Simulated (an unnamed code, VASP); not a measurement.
# Two plane-wave programs on Mo

File INCAR:

```
SYSTEM = Mo
ALGO     = Normal         ! electronic algorithm
EDIFF    = 1E-7           ! SCF threshold, eV
ENCUT    = 520            ! plane-wave cutoff, eV
GGA      = PS             ! functional
ISIF     = 2              ! what is computed and relaxed
ISMEAR   = -1             ! smearing method
LASPH    = .True.         ! aspherical terms in the spheres
LCHARG   = .False.        ! write CHGCAR
LREAL    = .False.        ! projectors in reciprocal space
LWAVE    = .False.        ! write WAVECAR
NBANDS   = 21             ! bands
NELM     = 100            ! most SCF steps
PREC     = Accurate       ! precision mode
SIGMA    = 0.1            ! smearing width, eV
```

File KPOINTS:

```
k-points
0
Gamma
  15 15 8
  0 0 0
```

File POSCAR:

```
Mo
1.0
   -1.8718415858      1.8716099375      1.2947284641
    1.8716099375     -1.8718415858      1.2947284641
    3.0877830758      3.0877830758     -1.2951527284
Mo
2
Direct
    0.9999516566      0.0000483434      0.0000000000
    0.7500483434      0.2499516566      0.5000000000
```

Input for the unnamed code:

```yaml
crystal:
  lattice:
    - [-1.8718415858, 1.8716099375, 1.2947284641]
    - [1.8716099375, -1.8718415858, 1.2947284641]
    - [3.0877830758, 3.0877830758, -1.2951527284]
  atoms:
    - { symbol: Mo, position: [0.9999516566, 4.83434e-05, 0.0] }
    - { symbol: Mo, position: [0.7500483434, 0.2499516566, 0.5] }
hamiltonian:
  xc: pbesol
  pseudopotentials:
    kind: paw
    paw:
      Mo: "pseudopotentials/Mo.paw"
basis:
  ecutwfc: 420
  fft_grid_basis: typed
kpoints:
  mp_grid: { grid: [15, 15, 8], shift: [0, 0, 0] }
magnetization:
  spin_polarized: false
scf:
  occupations: { method: fermi_dirac, width: 0.1 }
  lower_state_search: "off"
output:
  stress: true
```

Alike in both runs: task single point; functional PBEsol; k mesh 15 × 15 × 8; occupations fermi-dirac, width 0.1 eV; no spin polarisation.

|  | VASP | unnamed code |
| --- | --- | --- |
| version | VASP 6.6.1 | unnamed code |
| potentials or method | VASP PAW PBE potentials, release 64 (Mo_sv) | plane waves (420 eV) with PAW, scalar-relativistic |
| plane-wave cutoff (eV) | 520 | 420 |
| valence electrons in the cell | 28 | 28 |

|  | VASP | unnamed code | unnamed code less VASP |
| --- | --- | --- | --- |
| pressure (GPa) | 12.2 | 11.6 | -0.66 |
| traceless stress, the component that is largest in VASP (GPa) | 0.62 | 0.55 | -0.076 |

VASP's potentials were made for PBE, not for PBEsol, and the unnamed code warns of the same on its side.

Cost of the runs:

- unnamed code: 6.4 s of wall time on 2 threads of an Intel Xeon Platinum 8259CL (Skylake/Cascade Lake).

Each run was timed once on a shared host, so it is rough. A run may also have computed things that aren't shown. The unnamed code was a development build.
